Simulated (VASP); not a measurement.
# Hf3N4 (Fd-3m) in VASP: single point with PBE

Aim: the single point of Hf3N4 with PBE.

Everything below comes from runs of VASP 6.6.1. Logs are shortened: lines on timing, memory, paths and dates and some standing lists are left out, and cuts for length are marked.

### 1 The cell of the first run

Symmetry: Fd-3m, No. 227, cubic system. Conventional cell: a = 9.017 Å, b = 9.017 Å, c = 9.017 Å, α = 90.00°, β = 90.00°, γ = 90.00°. Hf (site symmetry -3m) has 6 N at 2.19 Å within 2.9 Å. Hf (site symmetry -43m) has 4 N at 2.07 Å within 2.7 Å. N (site symmetry 3m) has 4 Hf at 2.07 to 2.19 Å within 2.7 Å.

### 2 Single point, PBE

The input, INCAR:

```
SYSTEM = Hf3N4
PREC = Accurate ; ENCUT = 600
EDIFF = 1E-6 ; ISMEAR = -1
SIGMA = 0.02 ; LREAL = .FALSE.
LASPH = .TRUE. ; NELM = 120
ALGO = Normal ; ISIF = 2
LWAVE = .FALSE. ; LCHARG = .TRUE.
GGA = PE ; LELF = .TRUE.
LVHAR = .TRUE. ; NBANDS = 63
GGA_COMPAT = .FALSE.
```

The input, KPOINTS:

```
Automatic mesh
0
G
  6 6 6
  0 0 0
```

The input, POSCAR:

```
Hf3N4
1.0
    0.0000000000      4.5084941700      4.5084941700
    4.5084941700      0.0000000000      4.5084941700
    4.5084941700      4.5084941700      0.0000000000
Hf N
6 8
Direct
    0.1250000000      0.1250000000      0.6250000000
    0.1250000000      0.1250000000      0.1250000000
    0.7500000000      0.7500000000      0.7500000000
    0.1250000000      0.6250000000      0.1250000000
    0.5000000000      0.5000000000      0.5000000000
    0.6250000000      0.1250000000      0.1250000000
    0.3674494174      0.3674494174      0.8976517479
    0.3674494174      0.8976517479      0.3674494174
    0.8976517479      0.3674494174      0.3674494174
    0.3674494174      0.3674494174      0.3674494174
    0.8825505826      0.8825505826      0.8825505826
    0.3523482521      0.8825505826      0.8825505826
    0.8825505826      0.8825505826      0.3523482521
    0.8825505826      0.3523482521      0.8825505826
```

Potentials or basis: VASP PAW PBE potentials, release 64 (Hf_pv, N).

Command:

```bash
$ cat potpaw_PBE.64/Hf_pv/POTCAR potpaw_PBE.64/N/POTCAR > POTCAR
$ mpirun -np 1 vasp_std > vasp.out
```

OUTCAR:

```text
SYSTEM = Hf3N4
   PREC = Accurate
   ENCUT = 600
   EDIFF = 1E-6
   ISMEAR = -1
   LREAL = .FALSE.
   LASPH = .TRUE.
   NELM = 120
   ISIF = 2
   GGA = PE

 ion  position               nearest neighbor table
   1  0.125  0.125  0.625-   8 2.19   9 2.19  12 2.19  14 2.19  10 2.19  11 2.19   2 3.19   2 3.19
                             4 3.19   6 3.19   4 3.19   6 3.19   3 3.74   5 3.74   5 3.74   3 3.74
   2  0.125  0.125  0.125-   7 2.19   8 2.19   9 2.19  12 2.19  13 2.19  14 2.19   1 3.19   4 3.19
                             6 3.19   1 3.19   4 3.19   6 3.19   3 3.74   5 3.74   3 3.74   5 3.74
   3  0.750  0.750  0.750-  11 2.07  12 2.07  13 2.07  14 2.07   4 3.74   6 3.74   1 3.74   6 3.74
                             1 3.74   4 3.74   1 3.74   2 3.74   2 3.74   4 3.74   2 3.74   6 3.74
   4  0.125  0.625  0.125-   7 2.19   9 2.19  12 2.19  13 2.19  10 2.19  11 2.19   2 3.19   1 3.19
                             1 3.19   2 3.19   6 3.19   6 3.19   3 3.74   5 3.74   5 3.74   3 3.74
   5  0.500  0.500  0.500-  10 2.07   8 2.07   9 2.07   7 2.07   4 3.74   6 3.74   1 3.74   4 3.74
                             1 3.74   6 3.74   4 3.74   6 3.74   2 3.74   2 3.74   2 3.74   1 3.74
   6  0.625  0.125  0.125-   7 2.19   8 2.19  13 2.19  14 2.19  10 2.19  11 2.19   2 3.19   1 3.19
                             4 3.19   1 3.19   2 3.19   4 3.19   5 3.74   3 3.74   5 3.74   3 3.74
   7  0.367  0.367  0.898-   5 2.07   4 2.19   6 2.19   2 2.19
   8  0.367  0.898  0.367-   5 2.07   1 2.19   6 2.19   2 2.19
   9  0.898  0.367  0.367-   5 2.07   4 2.19   1 2.19   2 2.19
  10  0.367  0.367  0.367-   5 2.07   4 2.19   1 2.19   6 2.19
  11  0.883  0.883  0.883-   3 2.07   1 2.19   4 2.19   6 2.19
  12  0.352  0.883  0.883-   3 2.07   1 2.19   4 2.19   2 2.19
  13  0.883  0.883  0.352-   3 2.07   4 2.19   6 2.19   2 2.19
  14  0.883  0.352  0.883-   3 2.07   1 2.19   6 2.19   2 2.19

  LATTYP: Found a face centered cubic cell.
 ALAT       =     9.0169883400

  Lattice vectors:

 A1 = (   0.0000000000,   4.5084941700,   4.5084941700)
 A2 = (   4.5084941700,   0.0000000000,   4.5084941700)
 A3 = (   4.5084941700,   4.5084941700,   0.0000000000)

Analysis of symmetry for initial positions (statically):
=====================================================================
 Subroutine PRICEL returns:
 Original cell was already a primitive cell.

 Routine SETGRP: Setting up the symmetry group for a
 face centered cubic supercell.

 Subroutine GETGRP returns: Found 48 space group operations
 (whereof 24 operations were pure point group operations)
 out of a pool of 48 trial point group operations.

The static configuration has the point symmetry T_d .
 The point group associated with its full space group is O_h .

Analysis of symmetry for dynamics (positions and initial velocities):
=====================================================================
 Subroutine PRICEL returns:
 Original cell was already a primitive cell.

 Routine SETGRP: Setting up the symmetry group for a
 face centered cubic supercell.

 Subroutine GETGRP returns: Found 48 space group operations
 (whereof 24 operations were pure point group operations)
 out of a pool of 48 trial point group operations.

The dynamic configuration has the point symmetry T_d .
 The point group associated with its full space group is O_h .

 Subroutine INISYM returns: Found 48 space group operations
 (whereof 24 operations are pure point group operations),
 and found     1 'primitive' translations

----------------------------------------------------------------------------------------

                                     Primitive cell

  volume of cell :     183.2840

  direct lattice vectors                    reciprocal lattice vectors
     0.000000000  4.508494170  4.508494170    -0.110901774  0.110901774  0.110901774
     4.508494170  0.000000000  4.508494170     0.110901774 -0.110901774  0.110901774
     4.508494170  4.508494170  0.000000000     0.110901774  0.110901774 -0.110901774

  length of vectors
     6.375973601  6.375973601  6.375973601     0.192087507  0.192087507  0.192087507

  position of ions in fractional coordinates (direct lattice)
     0.125000000  0.125000000  0.625000000
[... 42 lines left out ...]
    -0.018483629  0.018483629  0.018483629     0.166666667  0.000000000  0.000000000
     0.018483629 -0.018483629  0.018483629     0.000000000  0.166666667  0.000000000
     0.018483629  0.018483629 -0.018483629     0.000000000  0.000000000  0.166666667

  Length of vectors
     0.032014584  0.032014584  0.032014584

  Shift w.r.t. Gamma in fractional coordinates (k-lattice)
     0.000000000  0.000000000  0.000000000

 Subroutine IBZKPT returns following result:
 ===========================================

 Found     16 irreducible k-points:

 Following reciprocal coordinates:
            Coordinates               Weight
  0.000000  0.000000  0.000000      1.000000
  0.166667  0.000000  0.000000      8.000000
  0.333333  0.000000  0.000000      8.000000
  0.500000  0.000000  0.000000      4.000000
  0.166667  0.166667  0.000000      6.000000
  0.333333  0.166667  0.000000     24.000000
[... 8 lines left out ...]
 -0.333333  0.333333  0.166667     24.000000
 -0.333333  0.500000  0.166667     12.000000
   k-points           NKPTS =     16   k-points in BZ     NKDIM =     16   number of bands    NBANDS=     63
   number of dos      NEDOS =    301   number of ions     NIONS =     14
   total plane-waves  NPLWV = 157464
   dimension x,y,z NGX =    54 NGY =   54 NGZ =   54
   dimension x,y,z NGXF=   108 NGYF=  108 NGZF=  108
   ions per type =               6   8
   NGX,Y,Z   is equivalent  to a cutoff of  14.08, 14.08, 14.08 a.u.
   NGXF,Y,Z  is equivalent  to a cutoff of  28.16, 28.16, 28.16 a.u.
 SYSTEM =  Hf3N4
   PREC   = accura    normal or accurate (medium, high low for compatibility)
   ISTART =      0    job   : 0-new  1-cont  2-samecut
   ICHARG =      2    charge: 1-file 2-atom 10-const
   ISPIN  =      1    spin polarized calculation?
   LNONCOLLINEAR =      F non collinear calculations
   LSORBIT =      F    spin-orbit coupling
   LASPH  =      T    aspherical Exc in radial PAW
   ENCUT  =  600.0 eV  44.10 Ry    6.64 a.u.  12.73 12.73 12.73*2*pi/ulx,y,z
   NELM   =    120;   NELMIN=  2; NELMDL= -5     # of ELM steps
   EDIFF  = 0.1E-05   stopping-criterion for ELM
   LREAL  =      F    real-space projection
   EDIFFG = 0.1E-04   stopping-criterion for IOM
   NSW    =      0    number of steps for IOM
   IBRION =     -1    ionic relax: 0-MD 1-quasi-New 2-CG
   NFREE  =      0    steps in history (QN), initial steepest desc. (CG)
   ISIF   =      2    stress and relaxation
   ISYM   =      2    0-nonsym 1-usesym 2-fastsym
   POTIM  = 0.5000    time-step for ionic-motion
   TEBEG  =    0.0;   TEEND  =   0.0 temperature during run
   PSTRESS=    0.0 pullay stress
   NELECT =     100.0000    total number of electrons
   NUPDOWN=      -1.0000    fix difference up-down
   EMIN   =  10.00;   EMAX   =-10.00  energy-range for DOS
   EFERMI =   0.00;   METHOD = LEGACY
   ISMEAR =    -1;   SIGMA  =   0.02  broadening in eV -4-tet -1-fermi 0-gaus
   EFERMI_NEDOS =   21; number of points for ismear=-14 and -15
   IALGO  =     38    algorithm
   IMIX   =      4    mixing-type and parameters
     AMIX     =   0.40;   BMIX     =  1.00
     AMIX_MAG =   1.60;   BMIX_MAG =  1.00
  volume/ion in A,a.u.               =      13.09        88.35
  Fermi-wavevector in a.u.,A,eV,Ry     =   1.337724  2.527933 24.347716  1.789507
  Thomas-Fermi vector in A             =   2.466251
   LORBIT       =      0    0 simple, 1 ext, 2 COOP (PROOUT), +10 PAW based schemes
   GGA     = PE    functional components
   LHFCALC =     F    Hartree Fock is set to
   AEXX    =    0.0000 exact exchange contribution
   IVDW    =     0    specifies the selected vdW correction
   LEPSILON=     F    determine dielectric tensor
   LRPA    =     F    only Hartree local field effects (RPA)
 non-spin polarized calculation
  energy-cutoff  :      600.00
  volume of cell :      183.28
 maximum number of plane-waves:      6183
 NGX is ok and might be reduce to    54
   NGX = 25   NGY = 25   NGZ = 25

 number of electron     100.0000000 magnetization

 Free energy of the ion-electron system (eV)
  ---------------------------------------------------
  ext. energy  EPLUGINS =         0.00000000
  ---------------------------------------------------
  free energy    TOTEN  =      -149.36999947 eV

  energy without entropy =     -149.36999947  energy(sigma->0) =     -149.36999947

 E-fermi :   4.7195     XC(G=0): -11.4234

 val. band max:        4.2793143046   @ k =   0.5000   0.5000   0.0000
 cond. band min:       5.1782716215   @ k =   0.0000   0.0000   0.0000
 fundamental gap:      0.8989573169
 Fermi energy:         4.7195139612

 k-point     1 :       0.0000    0.0000    0.0000
  band No.  band energies     occupation
      1     -26.0298      2.00000
      2     -25.7116      2.00000
      3     -25.7116      2.00000
      4     -25.7116      2.00000
      5     -25.5685      2.00000
      6     -25.5685      2.00000
[... 1029 lines left out ...]
     61       9.2416      0.00000
     62       9.2552      0.00000
 [bands above 62 left out]

------------------------ aborting loop because EDIFF is reached ----------------------------------------

  FORCE on cell =-STRESS in cart. coord.  units (eV):
  Direction    XX          YY          ZZ          XY          YZ          ZX
  --------------------------------------------------------------------------------------
  -------------------------------------------------------------------------------------
  Total        3.9818415      3.9818415      3.9818415      0.0000000     -0.0000000     -0.0000000
  in kB       34.8072743     34.8072743     34.8072743      0.0000000     -0.0000000     -0.0000000
  external PRESSURE =      34.8072743 kB  Pullay stress =       0.0000000 kB

 VOLUME and BASIS-vectors are now :
 -----------------------------------------------------------------------------
  energy-cutoff  :      600.00
  volume of cell :      183.28
      direct lattice vectors                 reciprocal lattice vectors
     0.000000000  4.508494170  4.508494170    -0.110901774  0.110901774  0.110901774
     4.508494170  0.000000000  4.508494170     0.110901774 -0.110901774  0.110901774
     4.508494170  4.508494170  0.000000000     0.110901774  0.110901774 -0.110901774

 POSITION                                       TOTAL-FORCE (eV/Angst)
 -----------------------------------------------------------------------------------
      3.38137      3.38137      1.12712        -0.000000     -0.000000     -0.000000
      1.12712      1.12712      1.12712        -0.000000     -0.000000     -0.000000
      6.76274      6.76274      6.76274        -0.000000     -0.000000     -0.000000
      3.38137      1.12712      3.38137        -0.000000     -0.000000     -0.000000
      4.50849      4.50849      4.50849        -0.000000     -0.000000     -0.000000
      1.12712      3.38137      3.38137        -0.000000     -0.000000     -0.000000
      5.70370      5.70370      3.31329         0.053531      0.053531     -0.053531
      5.70370      3.31329      5.70370         0.053531     -0.053531      0.053531
      3.31329      5.70370      5.70370        -0.053531      0.053531      0.053531
      3.31329      3.31329      3.31329        -0.053531     -0.053531     -0.053531
      7.95795      7.95795      7.95795         0.053531      0.053531      0.053531
      7.95795      5.56753      5.56753         0.053531     -0.053531     -0.053531
      5.56753      5.56753      7.95795        -0.053531     -0.053531      0.053531
      5.56753      7.95795      5.56753        -0.053531      0.053531     -0.053531
 -----------------------------------------------------------------------------------
    total drift:                               -0.000000      0.000000      0.000000

  FREE ENERGIE OF THE ION-ELECTRON SYSTEM (eV)
  ---------------------------------------------------
  free  energy   TOTEN  =      -149.3699994666 eV

  energy  without entropy=     -149.3699994666  energy(sigma->0) =     -149.36999947
```

Run time: 6.9 min. Hardware: 1 thread of Oxide Virtual Turin-like, shared host; peak memory 0.44 GiB.

Results:

- Free energy: -149.3700 eV
- Pressure: 3.5 GPa
- Largest force: 0.093 eV/Å
- Band gap on the k mesh: 0.90 eV (least direct gap 1.07 eV)

Forces on the atoms (eV/Å):
```
Hf   0.000  0.000  0.000
Hf   0.000  0.000  0.000
Hf   0.000  0.000  0.000
Hf   0.000  0.000  0.000
Hf   0.000  0.000  0.000
Hf   0.000  0.000  0.000
N    0.054  0.054 -0.054
N    0.054 -0.054  0.054
N   -0.054  0.054  0.054
N   -0.054 -0.054 -0.054
N    0.054  0.054  0.054
N    0.054 -0.054 -0.054
N   -0.054 -0.054  0.054
N   -0.054  0.054 -0.054
```

Levels at points of the mesh, in eV from the valence-band top:
| k point | band 47 | band 48 | band 49 | band 50 | band 51 | band 52 | band 53 | band 54 |
| --- | --- | --- | --- | --- | --- | --- | --- | --- |
| (0.00, 0.00, 0.00) | -0.67 | -0.17 | -0.17 | -0.17 | 0.90 | 0.90 | 2.79 | 3.79 |
| (0.50, 0.00, 0.00) | -1.44 | -0.59 | -0.59 | -0.20 | 2.35 | 2.78 | 2.78 | 3.55 |
| (0.50, 0.50, 0.00) | -1.32 | -1.32 | 0.00 | 0.00 | 2.65 | 2.65 | 3.11 | 3.11 |

Caveat: the cell stands under pressure; spin-orbit coupling is left out, which moves the levels of the heavy elements.
